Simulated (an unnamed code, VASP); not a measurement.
This is a calculation of AlSn for the unnamed code.

input.yaml

```yaml
crystal:
  lattice:
    - [4.1981056157, 0.0, 0.0]
    - [-2.0990528078, 3.6356661109, 0.0]
    - [0.0, 0.0, 3.306847]
  atoms:
    - { symbol: Sn, position: [0.3333333333, 0.6666666667, 0.5] }
    - { symbol: Al, position: [0.0, 0.0, 0.0] }
hamiltonian:
  xc: rpbe
  pseudopotentials: { kind: paw }
  dispersion: d3bj
kpoints:
  mp_grid: { grid: [7, 7, 8] }
scf:
  occupations: { method: fermi_dirac, width: 0.05 }
output:
  forces: true
  stress: true
  eigenvalues: true
relax:
  f_tol: 0.01
  max_steps: 40
  cell: { stress_tol: 0.05 }
```

Potentials or basis: unnamed-code PAW.

Launch:

```console
$ dft run input.yaml --threads 2 --pin off --max-ram 5632MiB --backend cpu --events-out ev --progress --plain --runs-dir out
```

Task: Set up the same calculation for VASP 6.6.1. Potentials there: VASP PAW PBE potentials, release 64 (Sn_d, Al).

Result: As run (the cutoff follows the program's own potentials):

Contents of INCAR:

```
SYSTEM = AlSn
PREC     = Accurate       ! precision mode
ENCUT    = 600            ! plane-wave cutoff, eV
EDIFF    = 1E-7           ! SCF threshold, eV
ISMEAR   = -1             ! smearing method
SIGMA    = 0.05           ! smearing width, eV
LREAL    = .False.        ! projectors in reciprocal space
LASPH    = .True.         ! aspherical terms in the spheres
NELM     = 100            ! most SCF steps
ALGO     = Normal         ! electronic algorithm
ISIF     = 3              ! what is computed and relaxed
LWAVE    = .False.        ! write WAVECAR
LCHARG   = .False.        ! write CHGCAR
GGA      = RP             ! functional
IVDW     = 12             ! dispersion correction
IBRION   = 2              ! ionic algorithm
NSW      = 60             ! ionic steps
EDIFFG   = -0.01          ! ionic threshold
```

KPOINTS

```
Automatic mesh
0
Gamma
  7 7 8
  0 0 0
```

The input POSCAR:

```
AlSn
1.0
    4.1981056157      0.0000000000      0.0000000000
   -2.0990528078      3.6356661109      0.0000000000
    0.0000000000      0.0000000000      3.3068470000
Sn Al
1 1
Direct
    0.3333333333      0.6666666667      0.5000000000
    0.0000000000      0.0000000000      0.0000000000
```

Potentials or basis: VASP PAW PBE potentials, release 64 (Sn_d, Al).

The run is started by

```bash
$ cat potpaw_PBE.64/Sn_d/POTCAR potpaw_PBE.64/Al/POTCAR > POTCAR
$ mpirun -np 1 vasp_std > vasp.out
```

Both were run:

|  | VASP | unnamed code | unnamed code less VASP |
| --- | --- | --- | --- |
| gap on the k mesh at the Fermi level, each at its own relaxed structure (eV) | none | none | - |
| relaxed volume (Å³/atom) | 17.65 | 20.31 | +2.658 |
| relaxed cell length with the largest relative difference (Å) | 2.910 | 3.850 | +0.9395 |

VASP's potentials were made for PBE, not for RPBE. A gap of «none» marks a metal or a gap that the smearing closes. One of these differences is far larger than is usual between the two programs; its cause wasn't traced.

Noted on VASP's run: the volume moved by over 15 %. Noted on the unnamed code's run: the volume moved by over 15 %; the plane-wave basis is chosen anew once the cell has moved, so the energies of steps on either side of that aren't comparable.

Time and hardware:

|  | unnamed code | VASP |
| --- | --- | --- |
| wall time | 9.3 s | not given |
| run on | 2 threads | 1 core |
| processor | Arm Neoverse V2 | Intel Xeon Platinum 8488C (Sapphire Rapids) |
| launch command | `dft run input.yaml --threads 2 --pin off --max-ram 5632MiB --backend cpu --events-out ev --progress --plain --runs-dir out` | `mpirun -np 1 vasp_std > vasp.out` |

Each run was timed once on a host shared with other jobs, which can slow it. The unnamed code's time covers its whole relaxation, of 7 steps. The unnamed code was a development build.
